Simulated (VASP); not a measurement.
# Ta (P6_3/mmc) in VASP: relaxation of volume and atoms at fixed shape with LDA

Aim: the relaxation of volume and atoms at fixed shape of Ta with LDA.

All numbers are computed with VASP 6.6.1; they aren't measurements. Logs are shortened: lines on timing, memory, paths and dates and some standing lists are left out, and cuts for length are marked.

### 1 The cell of the first run

Symmetry: P6_3/mmc, No. 194, hexagonal system. Conventional cell: a = 2.900 Å, b = 2.900 Å, c = 5.166 Å, α = 90.00°, β = 90.00°, γ = 120.00°. Within 3.8 Å of Ta (site symmetry -6m2) lie 12 Ta at 2.90 to 3.08 Å.

This isn't the form of Ta at room conditions, which is bcc.

### 2 Relaxation of volume and atoms at fixed shape, LDA

File INCAR:

```
SYSTEM = Ta
PREC     = Accurate       ! precision mode
ENCUT    = 500            ! plane-wave cutoff, eV
EDIFF    = 1E-7           ! SCF threshold, eV
ISMEAR   = -1             ! smearing method
SIGMA    = 0.05           ! smearing width, eV
LREAL    = .FALSE.        ! projectors in reciprocal space
LASPH    = .TRUE.         ! aspherical terms in the spheres
NELM     = 120            ! most SCF steps
ALGO     = Normal         ! electronic algorithm
ISIF     = 8              ! what is computed and relaxed
LWAVE    = .FALSE.        ! write WAVECAR
LCHARG   = .FALSE.        ! write CHGCAR
IBRION   = 2              ! ionic algorithm
NSW      = 80             ! ionic steps
EDIFFG   = -0.03          ! ionic threshold
GGA_COMPAT= .FALSE.      
NELMIN   = 4
```

File KPOINTS:

```
Automatic mesh
0
G
  8 8 4
  0 0 0
```

File POSCAR:

```
Ta
1.0
    2.9003720000      0.0000000000      0.0000000000
   -1.4501860000      2.5117958324      0.0000000000
    0.0000000000      0.0000000000      5.1662740000
Ta
2
Direct
    0.6666666667      0.3333333333      0.7500000000
    0.3333333333      0.6666666667      0.2500000000
```

Potentials or basis: VASP PAW LDA potentials, release 64 (Ta_pv).

Launch:

```console
> cat potpaw_LDA.64/Ta_pv/POTCAR > POTCAR
> mpirun -np 1 vasp_std > vasp.out
```

OUTCAR:

```text
SYSTEM = Ta
   PREC = Accurate
   ENCUT = 500
   EDIFF = 1E-7
   ISMEAR = -1
   LREAL = .FALSE.
   LASPH = .TRUE.
   NELM = 120
   ISIF = 8
   IBRION = 2
   NSW = 80
   EDIFFG = -0.03
   NELMIN = 4

 ion  position               nearest neighbor table
   1  0.667  0.333  0.750-   2 3.08   2 3.08   2 3.08   2 3.08   2 3.08   2 3.08
   2  0.333  0.667  0.250-   1 3.08   1 3.08   1 3.08   1 3.08   1 3.08   1 3.08

  LATTYP: Found a hexagonal cell.
 ALAT       =     2.9003720000
 C/A-ratio  =     1.7812453023

  Lattice vectors:

 A1 = (   2.9003720000,   0.0000000000,   0.0000000000)
 A2 = (  -1.4501860000,   2.5117958324,   0.0000000000)
 A3 = (   0.0000000000,   0.0000000000,   5.1662740000)

Analysis of symmetry for initial positions (statically):
=====================================================================
 Subroutine PRICEL returns:
 Original cell was already a primitive cell.

 Routine SETGRP: Setting up the symmetry group for a
 hexagonal supercell.

 Subroutine GETGRP returns: Found 24 space group operations
 (whereof 12 operations were pure point group operations)
 out of a pool of 24 trial point group operations.

The static configuration has the point symmetry D_3d.
 The point group associated with its full space group is D_6h.

Analysis of symmetry for dynamics (positions and initial velocities):
=====================================================================
 Subroutine PRICEL returns:
 Original cell was already a primitive cell.

 Routine SETGRP: Setting up the symmetry group for a
 hexagonal supercell.

 Subroutine GETGRP returns: Found 24 space group operations
 (whereof 12 operations were pure point group operations)
 out of a pool of 24 trial point group operations.

The dynamic configuration has the point symmetry D_3d.
 The point group associated with its full space group is D_6h.

 Subroutine INISYM returns: Found 24 space group operations
 (whereof 12 operations are pure point group operations),
 and found     1 'primitive' translations

----------------------------------------------------------------------------------------

                                     Primitive cell

  volume of cell :      37.6370

  direct lattice vectors                    reciprocal lattice vectors
     2.900372000  0.000000000  0.000000000     0.344783359  0.199060765  0.000000000
    -1.450186000  2.511795832  0.000000000     0.000000000  0.398121530  0.000000000
     0.000000000  0.000000000  5.166274000     0.000000000  0.000000000  0.193563098

  length of vectors
     2.900372000  2.900372000  5.166274000     0.398121530  0.398121530  0.193563098

  position of ions in fractional coordinates (direct lattice)
     0.666666667  0.333333333  0.750000000
     0.333333333  0.666666667  0.250000000

  ion indices of the primitive-cell ions
   primitive index   ion index
                 1           1
                 2           2

----------------------------------------------------------------------------------------

 KPOINTS: Automatic mesh

Automatic generation of k-mesh.
 Grid dimensions read from file:
 generate k-points for:    8    8    4

 Generating k-lattice:

  Cartesian coordinates                     Fractional coordinates (reciprocal lattice)
     0.043097920  0.024882596  0.000000000     0.125000000  0.000000000  0.000000000
     0.000000000  0.049765191  0.000000000     0.000000000  0.125000000  0.000000000
     0.000000000  0.000000000  0.048390774     0.000000000  0.000000000  0.250000000

  Length of vectors
     0.049765191  0.049765191  0.048390774

  Shift w.r.t. Gamma in fractional coordinates (k-lattice)
     0.000000000  0.000000000  0.000000000

 Subroutine IBZKPT returns following result:
 ===========================================

 Found     30 irreducible k-points:

 Following reciprocal coordinates:
            Coordinates               Weight
  0.000000  0.000000  0.000000      1.000000
  0.125000 -0.000000  0.000000      6.000000
  0.250000 -0.000000  0.000000      6.000000
  0.375000  0.000000  0.000000      6.000000
  0.500000 -0.000000  0.000000      3.000000
  0.125000  0.125000  0.000000      6.000000
[... 16 lines left out ...]
  0.250000 -0.000000  0.500000      6.000000
  0.375000  0.000000  0.500000      6.000000
 [... further k-points ...]
   k-points           NKPTS =     30   k-points in BZ     NKDIM =     30   number of bands    NBANDS=     15
   number of dos      NEDOS =    301   number of ions     NIONS =      2
   total plane-waves  NPLWV =  23040
   dimension x,y,z NGX =    24 NGY =   24 NGZ =   40
   dimension x,y,z NGXF=    48 NGYF=   48 NGZF=   80
   ions per type =               2
   NGX,Y,Z   is equivalent  to a cutoff of  13.76, 13.76, 12.87 a.u.
   NGXF,Y,Z  is equivalent  to a cutoff of  27.51, 27.51, 25.74 a.u.
 SYSTEM =  Ta
   PREC   = accura    normal or accurate (medium, high low for compatibility)
   ISTART =      0    job   : 0-new  1-cont  2-samecut
   ICHARG =      2    charge: 1-file 2-atom 10-const
   ISPIN  =      1    spin polarized calculation?
   LNONCOLLINEAR =      F non collinear calculations
   LSORBIT =      F    spin-orbit coupling
   LASPH  =      T    aspherical Exc in radial PAW
   ENCUT  =  500.0 eV  36.75 Ry    6.06 a.u.   5.29  5.29  9.42*2*pi/ulx,y,z
   NELM   =    120;   NELMIN=  4; NELMDL= -5     # of ELM steps
   EDIFF  = 0.1E-06   stopping-criterion for ELM
   LREAL  =      F    real-space projection
   EDIFFG = -.3E-01   stopping-criterion for IOM
   NSW    =     80    number of steps for IOM
   IBRION =      2    ionic relax: 0-MD 1-quasi-New 2-CG
   NFREE  =      1    steps in history (QN), initial steepest desc. (CG)
   ISIF   =      8    stress and relaxation
   ISYM   =      2    0-nonsym 1-usesym 2-fastsym
   POTIM  = 0.5000    time-step for ionic-motion
   TEBEG  =    0.0;   TEEND  =   0.0 temperature during run
   PSTRESS=    0.0 pullay stress
   NELECT =      22.0000    total number of electrons
   NUPDOWN=      -1.0000    fix difference up-down
   EMIN   =  10.00;   EMAX   =-10.00  energy-range for DOS
   EFERMI =   0.00;   METHOD = LEGACY
   ISMEAR =    -1;   SIGMA  =   0.05  broadening in eV -4-tet -1-fermi 0-gaus
   EFERMI_NEDOS =   21; number of points for ismear=-14 and -15
   IALGO  =     38    algorithm
   IMIX   =      4    mixing-type and parameters
     AMIX     =   0.40;   BMIX     =  1.00
     AMIX_MAG =   1.60;   BMIX_MAG =  1.00
  volume/ion in A,a.u.               =      18.82       126.99
  Fermi-wavevector in a.u.,A,eV,Ry     =   1.368812  2.586680 25.492517  1.873647
  Thomas-Fermi vector in A             =   2.494743
   LORBIT       =      0    0 simple, 1 ext, 2 COOP (PROOUT), +10 PAW based schemes
   GGA     = CA    functional components
   LHFCALC =     F    Hartree Fock is set to
   AEXX    =    0.0000 exact exchange contribution
   IVDW    =     0    specifies the selected vdW correction
   LEPSILON=     F    determine dielectric tensor
   LRPA    =     F    only Hartree local field effects (RPA)
 conjugate gradient relaxation of ions
 non-spin polarized calculation
  energy-cutoff  :      500.00
  volume of cell :       37.64
 maximum number of plane-waves:       972
 NGX is ok and might be reduce to    24

--------------------------------------- Ionic step        1  -------------------------------------------

 number of electron      22.0000003 magnetization

 Free energy of the ion-electron system (eV)
  ---------------------------------------------------
  ext. energy  EPLUGINS =         0.00000000
  ---------------------------------------------------
  free energy    TOTEN  =       -24.99862785 eV

  energy without entropy =      -24.98075343  energy(sigma->0) =      -24.98969064

------------------------ aborting loop because EDIFF is reached ----------------------------------------

  FORCE on cell =-STRESS in cart. coord.  units (eV):
  Direction    XX          YY          ZZ          XY          YZ          ZX
  --------------------------------------------------------------------------------------
  -------------------------------------------------------------------------------------
  Total       -2.6865733     -2.6865733     -2.4288767      0.0000000      0.0000000      0.0000000
  in kB     -114.3651736   -114.3651736   -103.3952456      0.0000000      0.0000000      0.0000000
  external PRESSURE =    -110.7085309 kB  Pullay stress =       0.0000000 kB

 VOLUME and BASIS-vectors are now :
 -----------------------------------------------------------------------------
  energy-cutoff  :      500.00
  volume of cell :       37.64
      direct lattice vectors                 reciprocal lattice vectors
     2.900372000  0.000000000  0.000000000     0.344783359  0.199060765  0.000000000
    -1.450186000  2.511795832  0.000000000     0.000000000  0.398121530  0.000000000
     0.000000000  0.000000000  5.166274000     0.000000000  0.000000000  0.193563098
[... 73 lines left out ...]
 POSITION                                       TOTAL-FORCE (eV/Angst)
 -----------------------------------------------------------------------------------
      1.42399      0.82214      3.80471         0.000000     -0.000000      0.000000
     -0.00000      1.64428      1.26824        -0.000000      0.000000      0.000000
 -----------------------------------------------------------------------------------
    total drift:                                0.000000     -0.000000      0.000000

  FREE ENERGIE OF THE ION-ELECTRON SYSTEM (eV)
  ---------------------------------------------------
  free  energy   TOTEN  =       -25.0742203714 eV

  energy  without entropy=      -25.0555616113  energy(sigma->0) =      -25.06489099

--------------------------------------- Ionic step        4  -------------------------------------------

 number of electron      21.9999998 magnetization

 Free energy of the ion-electron system (eV)
  ---------------------------------------------------
  ext. energy  EPLUGINS =         0.00000000
  ---------------------------------------------------
  free energy    TOTEN  =       -25.07437244 eV

  energy without entropy =      -25.05564591  energy(sigma->0) =      -25.06500918

 E-fermi :   5.8499     XC(G=0): -12.8517

 val. band max:        5.8108686400   @ k =   0.1250  -0.0000   0.2500
 cond. band min:       5.8631284735   @ k =   0.3750   0.0000   0.0000
 fundamental gap:      0.0522598335
 Fermi energy:         5.8498625795

 k-point     1 :       0.0000    0.0000    0.0000
  band No.  band energies     occupation
      1     -28.4529      2.00000
      2     -27.4476      2.00000
      3     -27.3331      2.00000
      4     -27.3331      2.00000
      5     -27.2330      2.00000
      6     -27.2330      2.00000
      7      -2.3752      2.00000
      8       0.8677      2.00000
      9       5.2580      1.99999
     10       6.1418      0.00581
     11       6.4732      0.00001
     12       6.4732      0.00001
     13       7.0776      0.00000
     14       7.0776      0.00000
     15       8.9982      0.00000
[... 397 lines left out ...]
 k-point    24 :       0.3750    0.0000    0.5000
  band No.  band energies     occupation
      1     -28.4246      2.00000
      2     -28.4246      2.00000
      3     -27.7100      2.00000
      4     -27.7100      2.00000
      5     -27.5307      2.00000
      6     -27.5307      2.00000
      7       1.4749      2.00000
      8       1.4749      2.00000
      9       3.6391      2.00000
     10       3.6391      2.00000
     11       6.9408      0.00000
     12       6.9408      0.00000
     13       8.6689      0.00000
     14       8.6689      0.00000
     15      10.8978      0.00000

 [... further k-points ...]

------------------------ aborting loop because EDIFF is reached ----------------------------------------

  FORCE on cell =-STRESS in cart. coord.  units (eV):
  Direction    XX          YY          ZZ          XY          YZ          ZX
  --------------------------------------------------------------------------------------
  -------------------------------------------------------------------------------------
  Total        0.0474813      0.0474813     -0.1326061      0.0000000      0.0000000      0.0000000
  in kB        2.1396495      2.1396495     -5.9756319      0.0000000      0.0000000      0.0000000
  external PRESSURE =      -0.5654443 kB  Pullay stress =       0.0000000 kB

 VOLUME and BASIS-vectors are now :
 -----------------------------------------------------------------------------
  energy-cutoff  :      500.00
  volume of cell :       35.55
      direct lattice vectors                 reciprocal lattice vectors
     2.845849837  0.000000000  0.000000000     0.351388885  0.202874467  0.000000000
    -1.422924918  2.464578254  0.000000000     0.000000000  0.405748934  0.000000000
     0.000000000  0.000000000  5.069156653     0.000000000  0.000000000  0.197271473

 POSITION                                       TOTAL-FORCE (eV/Angst)
 -----------------------------------------------------------------------------------
      1.42292      0.82153      3.80187         0.000000      0.000000      0.000000
     -0.00000      1.64305      1.26729        -0.000000     -0.000000      0.000000
 -----------------------------------------------------------------------------------
    total drift:                                0.000000     -0.000000      0.000000

  FREE ENERGIE OF THE ION-ELECTRON SYSTEM (eV)
  ---------------------------------------------------
  free  energy   TOTEN  =       -25.0743724403 eV

  energy  without entropy=      -25.0556459106  energy(sigma->0) =      -25.06500918

 reached required accuracy - stopping structural energy minimisation
```

It took 38 s on 1 thread of Intel Xeon (Emerald Rapids), shared host; peak memory 0.15 GiB.

What came out:

```yaml
Free_energy: -25.0744 eV
Relaxed_volume: 17.78 Å³/atom
Relaxed_cell: a = 2.846 Å, b = 2.846 Å, c = 5.069 Å, α = 90.00°, β = 90.00°, γ = 120.00°
Space_group_after_relaxing_to_0.1_Å: P6_3/mmc (No. 194)
Energy_gained_by_relaxing: 37.9 meV/atom
Ionic_steps: 4
Pressure_after_relaxing: -0.1 GPa
Band_gap_on_the_k_mesh: zero (bands 11 and 12 overlap by 2.42 eV)
```

Step by step:
```tsv
step	energy change (eV)	largest force (eV/Å)	pressure (GPa)	volume (Å³)
1	0.0000	0.0000	-11.07	37.64
2	0.4021	0.0000	37.56	30.99
3	-0.0756	0.0000	-0.54	35.63
4	-0.0757	0.0000	-0.06	35.55
```

Final structure:
```xyz
2
Lattice="2.8458 0.0000 0.0000 -1.4229 2.4646 0.0000 0.0000 0.0000 5.0692" Properties=species:S:1:pos:R:3 pbc="T T T"
Ta    1.4229    0.8215    3.8019
Ta    0.0000    1.6431    1.2673
```

Levels at points of the mesh, in eV from the Fermi level:
```
           k point  band 9  band 10  band 11  band 12  band 13  band 14
(0.00, 0.00, 0.00)   -0.59     0.29     0.62     0.62     1.23     1.23
(0.50, 0.00, 0.00)   -3.50    -0.32    -0.17     0.62     0.89     5.92
(0.00, 0.00, 0.50)   -1.15    -1.15     0.68     0.68     0.68     0.68
(0.50, 0.00, 0.50)   -2.42    -2.42     1.89     1.89     2.76     2.76
```

Caveat: spin-orbit coupling is left out, which moves the levels of the heavy elements.

The gap in the log of VASP goes by the Fermi energy; the results here count the filled bands.